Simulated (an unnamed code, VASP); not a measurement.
CaSc: VASP beside the unnamed code

```xyz
2
Lattice="0.0000 2.7719 2.7719 2.7719 0.0000 2.7719 2.7719 2.7719 0.0000" Properties=species:S:1:pos:R:3 pbc="T T T"
Ca    0.0000    0.0000    0.0000
Sc    2.7719    2.7719    2.7719
```

Change from the starting cell: species swapped into the CaSe type (Fm-3m, No. 225).

Alike in both runs: task relaxation of cell and atoms; functional PBE; k mesh 6 × 6 × 6; occupations gaussian, width 0.1 eV; no spin polarisation.

```csv
,VASP,unnamed code
version,VASP 6.6.1,unnamed code
potentials or method,"VASP PAW PBE potentials, release 64 (Ca_sv, Sc_sv), cutoff 600 eV","scalar-relativistic, plane waves, PAW"
valence electrons in the cell,21,21
```

```tsv
	VASP	unnamed code	unnamed code less VASP
gap on the k mesh at the Fermi level, each at its own relaxed structure (eV)	none	none	-
relaxed volume (Å³/atom)	34.03	33.59	-0.435
relaxed cell length with the largest relative difference (Å)	4.583	4.563	-0.0196
```

A gap of «none» marks a metal or a gap that the smearing closes.

Noted on VASP's run: the volume moved by over 15 %; too few bands were computed for a metal, which touches its energy and stress.

Time and hardware:

- unnamed code: 7.5 s of wall time on 1 thread of an Arm Neoverse V2, started by `dft run input.yaml --threads 1 --pin off --max-ram 2048MiB --backend cpu --events-out ev --progress --plain --runs-dir out`.

Each run was timed once on a shared host, so it is rough. The unnamed code's time covers its whole relaxation, of 8 steps. The unnamed code was a development build.
